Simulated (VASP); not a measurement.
A run of VASP 6.6.1 is set up as follows.

File INCAR:

```
ALGO     = Normal         # electronic algorithm
EDIFF    = 1E-6           # SCF threshold, eV
ENCUT    = 600            # plane-wave cutoff, eV
GGA      = PE             # functional
GGA_COMPAT= False        
ISIF     = 2              # what is computed and relaxed
ISMEAR   = 0              # smearing method
IVDW     = 12             # dispersion correction
LASPH    = True           # aspherical terms in the spheres
LCHARG   = False          # write CHGCAR
LREAL    = False          # projectors in reciprocal space
LWAVE    = False          # write WAVECAR
NBANDS   = 14             # bands
NELM     = 120            # most SCF steps
PREC     = Accurate       # precision mode
SIGMA    = 0.1            # smearing width, eV
```

KPOINTS

```
k-points
0
Gamma
  8 8 8
```

File POSCAR:

```
HfN
1.0
    0.0000000000      2.2558601200      2.2558601200
    2.2558601200      0.0000000000      2.2558601200
    2.2558601200      2.2558601200      0.0000000000
Hf N
1 1
Direct
    0.0000000000      0.0000000000      0.0000000000
    0.5000000000      0.5000000000      0.5000000000
```

Potentials or basis: VASP PAW PBE potentials, release 64 (Hf_pv, N).

Run with:

```sh
$ cat potpaw_PBE.64/Hf_pv/POTCAR potpaw_PBE.64/N/POTCAR > POTCAR
$ mpirun -np 1 vasp_std > vasp.out
```

Task: Estimate the band gap on the k mesh.

Result: Zero (an odd number of electrons rules out a gap without spin polarisation).

Task: What does it give for the dispersion energy per atom?

Result: -0.388 eV.

Task: Estimate the pressure.

Result: -1.3 GPa.

Caveat: spin-orbit coupling is left out, which moves the levels of the heavy elements; an odd number of electrons without spin polarisation forces a metal; a magnetic or distorted state may lie lower.

The PBE+D3(BJ) single point behind this (2 atoms in its input) took 10 s (wall time) on one MPI rank of Intel Xeon 8481C. The host was shared, so the time is rough.
